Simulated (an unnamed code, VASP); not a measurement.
# Two plane-wave programs on MgTiF4

Contents of INCAR:

```
SYSTEM = MgTiF4
PREC     = Accurate       ! precision mode
ENCUT    = 520            ! plane-wave cutoff, eV
EDIFF    = 1E-7           ! SCF threshold, eV
ISMEAR   = 0              ! smearing method
SIGMA    = 0.01           ! smearing width, eV
LREAL    = .FALSE.        ! projectors in reciprocal space
LASPH    = .TRUE.         ! aspherical terms in the spheres
NELM     = 150            ! most SCF steps
ALGO     = Normal         ! electronic algorithm
ISIF     = 2              ! what is computed and relaxed
LWAVE    = .FALSE.        ! write WAVECAR
LCHARG   = .FALSE.        ! write CHGCAR
ISPIN    = 2              ! spin polarisation
MAGMOM   = 0 1 0 0 0 0    ! initial moments
LORBIT   = 11             ! projections on sites
LMAXMIX  = 4              ! l up to which the mixer works
GGA      = PE             ! functional
NBANDS   = 34             ! bands
```

File KPOINTS:

```
Automatic mesh
0
G
  10 10 8
  0 0 0
```

File POSCAR:

```
MgTiF4
1.0
    3.6030380000      0.0000000000      0.0000000000
    0.0000000000      3.6030380000      0.0000000000
    0.0000000000      0.0000000000      5.1133740000
Mg Ti F
1 1 4
Direct
    0.0000000000      0.0000000000      0.5000000000
    0.5000000000      0.5000000000      0.0000000000
    0.5000000000      0.0000000000      0.2552090000
    0.5000000000      0.0000000000      0.7447910000
    0.0000000000      0.5000000000      0.7447910000
    0.0000000000      0.5000000000      0.2552090000
```

Input for the unnamed code:

```yaml
crystal:
  lattice:
    - [3.603038, 0.0, 0.0]
    - [0.0, 3.603038, 0.0]
    - [0.0, 0.0, 5.113374]
  atoms:
    - { symbol: Mg, position: [0.0, 0.0, 0.5] }
    - { symbol: Ti, position: [0.5, 0.5, 0.0], spin: 1.0 }
    - { symbol: F, position: [0.5, 0.0, 0.255209] }
    - { symbol: F, position: [0.5, 0.0, 0.744791] }
    - { symbol: F, position: [0.0, 0.5, 0.744791] }
    - { symbol: F, position: [0.0, 0.5, 0.255209] }
basis:
  ecutwfc: 420
kpoints:
  mp_grid: { grid: [10, 10, 8] }
hamiltonian:
  xc: pbe
scf:
  occupations: { method: gaussian, width: 0.01 }
  lower_state_search: "off"
output:
  forces: true
  stress: true
  eigenvalues: true
  populations: true
magnetization:
  spin_polarized: true
```

Alike in both runs: task single point; functional PBE; k mesh 10 × 10 × 8; occupations gaussian, width 0.01 eV; collinear spin.

```csv
,VASP,unnamed code
version,VASP 6.6.1,unnamed code
potentials or method,"VASP PAW PBE potentials, release 64 (Mg, Ti_sv, F)","scalar-relativistic, plane waves, PAW"
plane-wave cutoff (eV),520,420
valence electrons in the cell,42,50
```

The unnamed code gave:

* gap on the k mesh at the Fermi level (eV): 0.19
* least direct gap on the mesh (eV): 0.40
* pressure (GPa): 0.0
* traceless stress, the component that is largest in VASP (GPa): -0.14
* rms of the force components (eV/Å): 0.070
* net moment per atom (μB): 0.33
* size of the moment on the site where the two differ most (μB): 1.44

Which values does VASP return?

gap on the k mesh at the Fermi level (eV): 0.17; least direct gap on the mesh (eV): 0.38; pressure (GPa): -0.4; traceless stress, the component that is largest in VASP (GPa): -0.12; rms of the force components (eV/Å): 0.087; net moment per atom (μB): 0.33; size of the moment on the site where the two differ most (μB): 1.68.

Site moments also hang on the region over which each program counts them. Atom by atom the forces differ by 0.017 eV/Å (rms over components). VASP's potentials hold 42 valence electrons a cell and the unnamed code's 50, so a difference there can come from the potentials and not from the codes.

How long it took:

- unnamed code: 104 s of wall time on 1 thread of an Arm Neoverse N1, started by `dft run input.yaml --threads 1 --pin off --max-ram 2560MiB --backend cpu --events-out ev --progress --plain --runs-dir out`.

Each time is that of a single run on a host shared with other jobs, which can slow it. A run may also have computed things that aren't shown. The unnamed code was a development build. These times show the scale of the cost.
